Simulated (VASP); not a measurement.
## Ag: relaxation of the atoms with PBEsol

Ag, a slab with vacuum:

```
Ag
1.0
     2.86690    0.00000    0.00000
    -1.43345    2.48281    0.00000
     0.00000    0.00000   24.02245
Ag
4
Direct
  0.66667 0.33333 0.35384
  0.33333 0.66667 0.45128
  0.00000 0.00000 0.54872
  0.66667 0.33333 0.64616
```

| Quantity | Value |
| --- | --- |
| Program | VASP 6.6.1 |
| Task | relaxation of the atoms |
| Functional | PBEsol |
| Potentials or basis | VASP PAW PBE potentials, release 64 (Ag) |
| Cutoff | 520 eV |
| k mesh | 12 × 12 × 1 |
| Occupations | gaussian, width 0.1 eV |
| Spin | no spin polarisation |
| Dipole correction | yes |
| Atoms held fixed (from 0) | [0, 1] |
| Further INCAR settings | ALGO = Normal; EDIFF = 1e-06; IBRION = 2; EDIFFG = -0.03; NSW = 90 |

The energy gained by relaxing is 0.9 meV/atom and the ionic steps are 6. The band gap on the k mesh is zero (bands 22 and 23 overlap by 6.58 eV).

The path:
| step | energy change (eV) | largest force on free atoms (eV/Å) | pressure (GPa) |
| --- | --- | --- | --- |
| 1 | 0.0000 | 0.0805 | -0.95 |
| 2 | -0.0004 | 0.0753 | -0.94 |
| 3 | -0.0015 | 0.0602 | -0.88 |
| 4 | -0.0029 | 0.0301 | -0.77 |
| 5 | -0.0030 | 0.0337 | -0.53 |
| 6 | -0.0035 | 0.0032 | -0.65 |

Final structure:
```xyz
4
Lattice="2.8669 0.0000 0.0000 -1.4335 2.4828 0.0000 0.0000 0.0000 24.0225" Properties=species:S:1:pos:R:3 pbc="T T T"
Ag    1.4335    0.8276    8.5000
Ag    0.0000    1.6552   10.8408
Ag    0.0000    0.0000   13.1453
Ag    1.4335    0.8276   15.4609
```

Levels at points of the mesh, in eV from the Fermi level:
| k point | band 18 | band 19 | band 20 | band 21 | band 22 | band 23 | band 24 | band 25 | band 26 |
| --- | --- | --- | --- | --- | --- | --- | --- | --- | --- |
| (0.00, 0.00, 0.00) | -3.57 | -3.40 | -3.23 | -3.23 | -2.93 | -2.93 | -0.98 | 0.23 | 4.29 |
| (0.50, 0.00, 0.00) | -2.76 | -2.67 | -2.64 | 0.06 | 0.93 | 1.44 | 1.63 | 4.19 | 4.72 |

Run time: 5.2 min on 1 thread of Intel(R) Xeon(R) Processor (Emerald Rapids) (shared host), peak memory 0.35 GiB.

Caveat: the PAW data sets were made with another functional, which shifts forces and pressure a little.
